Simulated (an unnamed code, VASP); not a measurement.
## Sn in VASP and in the unnamed code

```
Sn
1.0
    -2.89628    2.89628    1.57997
     2.89628   -2.89628    1.57997
     2.89628    2.89628   -1.57997
Sn
2
Direct
  0.00000 0.00000 0.00000
  0.75000 0.25000 0.50000
```

Change from the starting cell: volume scaled by 0.98.

Alike in both runs: task single point; functional PBE; k mesh 15 × 15 × 15; occupations fermi-dirac, width 0.05 eV; no spin polarisation.

```csv
,VASP,unnamed code
version,VASP 6.6.1,unnamed code
potentials or method,"VASP PAW PBE potentials, release 64 (Sn_d), cutoff 520 eV","all-electron LAPW, scalar-relativistic"
```

```csv
,VASP,unnamed code,unnamed code less VASP
pressure (GPa),3.9,3.9,+0.05
"traceless stress, the component that is largest in VASP (GPa)",-0.70,-0.71,-0.011
```

The unnamed code ran all-electron here, and VASP with PAW potentials.

Cost of the runs:

|  | VASP | unnamed code |
| --- | --- | --- |
| wall time | not given | 136 s |
| run on | 1 core | 1 thread |
| processor | AMD EPYC 7R13 (Zen 3) | Arm Neoverse N1 |
| launch command | `mpirun -np 1 vasp_std > vasp.out` | `dft run input.yaml --threads 1 --pin off --max-ram 3072MiB --backend cpu --events-out ev --progress --plain --runs-dir out` |

Each time is that of a single run on a host shared with other jobs, which can slow it. A run may also have computed things that aren't shown. The unnamed code was a development build.
